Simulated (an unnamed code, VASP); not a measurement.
SnO2 in VASP and in the unnamed code

```
Sn O
1.0
     4.56131    0.00000    0.00000
     0.00000    4.56131    0.00000
     0.00000    0.00000    3.27224
Sn O
2 4
Cartesian
  0.0000 0.0000 0.0000
  2.2807 2.2807 1.6361
  3.1610 3.1610 0.0000
  1.4003 1.4003 0.0000
  3.6810 0.8803 1.6361
  0.8803 3.6810 1.6361
```

Alike in both runs: task single point; functional LDA; k mesh 4 × 4 × 6; occupations gaussian, width 0.1 eV; no spin polarisation.

|  | VASP | unnamed code |
| --- | --- | --- |
| version | VASP 6.6.1 | unnamed code |
| potentials or method | VASP PAW LDA potentials, release 64 (Sn_d, O), cutoff 600 eV | scalar-relativistic, plane waves, PAW |
| valence electrons in the cell | 52 | 52 |

```csv
,VASP,unnamed code,unnamed code less VASP
gap on the k mesh at the Fermi level (eV),1.59,1.55,-0.033
least direct gap on the mesh (eV),1.59,1.55,-0.033
pressure (GPa),9.5,8.1,-1.39
rms of the force components (eV/Å),0.031,0.028,-0.0026
```

LDA's correlation is that of Perdew and Zunger in VASP and of Perdew and Wang (1992) in the unnamed code.

Run times:

- unnamed code: 1.6 s of wall time on 2 threads of an AMD EPYC 7R13 (Zen 3), started by `dft run input.yaml --threads 2 --pin off --max-ram 32768MiB --backend cpu --events-out ev --progress --plain --runs-dir out`.

Each run was timed once on a shared host, so it is rough. A run may also have computed things that aren't shown. The unnamed code was a development build.
